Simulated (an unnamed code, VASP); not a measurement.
**One calculation of Li2Se, two programs**

The input INCAR:

```
SYSTEM = Li2Se
PREC = Accurate ; ENCUT = 750
EDIFF = 1E-6 ; ISMEAR = -1
SIGMA = 0.05 ; LREAL = .FALSE.
LASPH = .TRUE. ; NELM = 120
ALGO = Normal ; ISIF = 2
LWAVE = .FALSE. ; LCHARG = .FALSE.
GGA = PS ; NBANDS = 13
GGA_COMPAT = .FALSE.
```

Contents of KPOINTS:

```
Automatic mesh
0
G
  8 8 8
  0 0 0
```

File POSCAR:

```
Li2Se
1.0
    0.0000000000      3.0613874993      3.0613874993
    3.0613874993      0.0000000000      3.0613874993
    3.0613874993      3.0613874993      0.0000000000
Se Li
1 2
Direct
    0.0000000000      0.0000000000      0.0000000000
    0.7500000000      0.7500000000      0.7500000000
    0.2500000000      0.2500000000      0.2500000000
```

Contents of input.yaml:

```yaml
crystal:
  lattice:
    - [0.0, 3.0613874993, 3.0613874993]
    - [3.0613874993, 0.0, 3.0613874993]
    - [3.0613874993, 3.0613874993, 0.0]
  atoms:
    - { symbol: Se, position: [0.0, 0.0, 0.0] }
    - { symbol: Li, position: [0.75, 0.75, 0.75] }
    - { symbol: Li, position: [0.25, 0.25, 0.25] }
hamiltonian:
  xc: pbesol
  pseudopotentials: { kind: paw }
kpoints:
  mp_grid: { grid: [8, 8, 8] }
scf:
  occupations: { method: fermi_dirac, width: 0.05 }
output:
  forces: true
  stress: true
  eigenvalues: true
```

Alike in both runs: task single point; functional PBEsol; k mesh 8 × 8 × 8; occupations fermi-dirac, width 0.05 eV; no spin polarisation.

```csv
,VASP,unnamed code
version,VASP 6.6.1,unnamed code
potentials or method,"VASP PAW PBE potentials, release 64 (Se, Li_sv)",unnamed-code PAW
plane-wave cutoff (eV),750,420
valence electrons in the cell,12,22
```

The unnamed code gave:

| Property | Result |
| --- | --- |
| gap on the k mesh at the Fermi level (eV) | 2.88 |
| least direct gap on the mesh (eV) | 3.00 |
| pressure (GPa) | -2.6 |

Question: Which values does VASP return?

Answer: gap on the k mesh at the Fermi level (eV): 2.88; least direct gap on the mesh (eV): 3.01; pressure (GPa): -2.6.

VASP's potentials were made for PBE, not for PBEsol. VASP's potentials hold 12 valence electrons a cell and the unnamed code's 22, so a difference there can come from the potentials and not from the codes.

Cost of the runs:

- unnamed code: 1.1 s of wall time on 1 thread of an Intel Xeon at 2.3 GHz, started by `dft run input.yaml --threads 1 --pin off --max-ram 3584MiB --backend cpu --events-out ev --progress --plain --runs-dir out`.

Each time is that of a single run on a shared host, so it is rough. A time includes anything else that the run computed. The unnamed code was a development build. These times show the scale of the cost.
